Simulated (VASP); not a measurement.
Here is a VASP 6.6.1 calculation.

INCAR

```
  ALGO = Normal
  EDIFF = 1E-6
  ENCUT = 600
  GGA = PE
  GGA_COMPAT = F
  ISIF = 2
  ISMEAR = -1
  LASPH = T
  LCHARG = F
  LREAL = F
  LWAVE = F
  NBANDS = 31
  NELM = 120
  PREC = Accurate
  SIGMA = 0.02
```

KPOINTS

```
k-points
0
Gamma
  6 6 6
```

File POSCAR:

```
Sn3C
1.0
    1.9889269009      1.1483074816      7.2261631390
   -1.9889269009      1.1483074816      7.2261631390
    0.0000000000     -2.2966149632      7.2261631390
C Sn
1 3
Direct
    0.9993786088     -0.0006213912     -0.0006213912
    0.4934145481      0.4934145481      0.4934145481
    0.3594778857      0.3594778857      0.3594778857
    0.8977289575      0.8977289575      0.8977289575
```

Potentials or basis: VASP PAW PBE potentials, release 64 (C, Sn_d).

Command:

```sh
$ cat potpaw_PBE.64/C/POTCAR potpaw_PBE.64/Sn_d/POTCAR > POTCAR
$ mpirun -np 1 vasp_std > vasp.out
```

(1) Estimate the band gap on the k mesh.

(2) Predict the largest force.

## Answers

(1) zero (bands 23 and 24 overlap by 1.88 eV).

(2) 0.186 eV/Å.

Caveat: spin-orbit coupling is left out, which moves the levels of the heavy elements.

Timing: the PBE single point behind this (4 atoms in its input) took 7.8 min on one MPI rank of Intel Xeon 8259CL. The host was shared with other jobs, which can slow a run.
